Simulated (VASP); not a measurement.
Runs of VASP 6.6.1 on ZrN (rocksalt type). The structure is that of space group Fm-3m (No. 225), or close to it. The cells are those of the table. 

```csv
task,cell,k mesh,gap on the mesh (eV),pressure (GPa)
single point,"a = 2.983 Å, angles 60.0°, 2 atoms",17 × 17 × 17,none,110.6
relaxation of cell and atoms,"relaxed to 110 GPa from a = 2.983 Å, angles 60.0°, 2 atoms",17 × 17 × 17,none,110.0
single point,"a = 2.991 Å, angles 60.0°, 2 atoms",17 × 17 × 17,none,105.7
relaxation of cell and atoms,"relaxed from a = 3.047 Å, angles 60.0°, 2 atoms",16 × 16 × 16,none,0.0
single point,"a = 3.249 Å, angles 60.0°, 2 atoms",16 × 16 × 16,none,(a)
relaxation of cell and atoms,"relaxed to 110 GPa from a = 2.991 Å, angles 60.0°, 2 atoms",17 × 17 × 17,none,109.9
```

Alike in all rows: level PBE; potentials or basis VASP PAW PBE potentials, release 64 (Zr_sv, N); no spin polarisation; cutoff (eV) 600; smearing fermi-dirac 0.08 eV.

Q: Fill in the values left out.

A: (a) 0.2.

Caveats: an odd number of electrons without spin polarisation forces a metal; a magnetic or distorted state may lie lower; the cell stands under pressure (at least some runs); the cell is relaxed towards a set pressure, so the run minimises the enthalpy, not the energy (at least some runs).

A k mesh can miss the band edges, and the runs leave out spin-orbit coupling on Zr.

A gap of «none» marks levels without a gap at the run's occupations.

Wall times with 2 atoms in the input: PBE single point (3 runs), 17 to 33 s each; PBE cell relaxation (3 runs), 33 to 54 s each. They ran on one MPI rank of Intel Xeon 6975P-C (Granite Rapids). Launch command: `mpirun -np 1 vasp_std > vasp.out`. Each time covers all that its run computed. The hosts were shared with other jobs.
